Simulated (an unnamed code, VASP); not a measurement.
## Si4Se3 in VASP and in the unnamed code

```
Si Se
1.0
     3.52476    2.03502    3.50829
    -3.52476    2.03502    3.50829
     0.00000   -4.07004    3.50829
Si Se
4 3
Direct
  0.50000 0.50000 0.00000
  0.00000 0.50000 0.50000
  0.50000 0.00000 0.50000
  0.00000 0.00000 0.00000
  0.00000 0.00000 0.50000
  0.50000 0.00000 0.00000
  0.00000 0.50000 0.00000
```

Alike in both runs: functional PBE; k mesh 3 × 3 × 3; occupations gaussian, width 0.2 eV; no spin polarisation.

The unnamed code relaxed the structure, and its values are those at the end. VASP's run is a single point on that final structure, the one shown.

|  | VASP | unnamed code |
| --- | --- | --- |
| version | VASP 6.6.1 | unnamed code |
| potentials or method | VASP PAW PBE potentials, release 64 (Si, Se) | scalar-relativistic, plane waves, PAW |
| plane-wave cutoff (eV) | 500 | 420 |
| valence electrons in the cell | 34 | 64 |

The unnamed code gave:

| Quantity | Value |
| --- | --- |
| pressure (GPa) | 0.6 |

**Question.** Which values does VASP return?

**Answer.** Pressure (GPa): 0.7.

VASP's potentials hold 34 valence electrons a cell and the unnamed code's 64, so a difference there can come from the potentials and not from the codes.

Run times:

- unnamed code: 37 s of wall time on 1 thread of an Intel Xeon at 2.5 GHz (Skylake/Cascade Lake), started by `dft run input.yaml --threads 1 --pin off --max-ram 2560MiB --backend cpu --events-out ev --progress --plain --runs-dir out`.

Each time is that of a single run on a host shared with other jobs, which can slow it. The unnamed code's time covers its whole relaxation, of 6 steps. The unnamed code was a development build. These times show the scale of the cost.
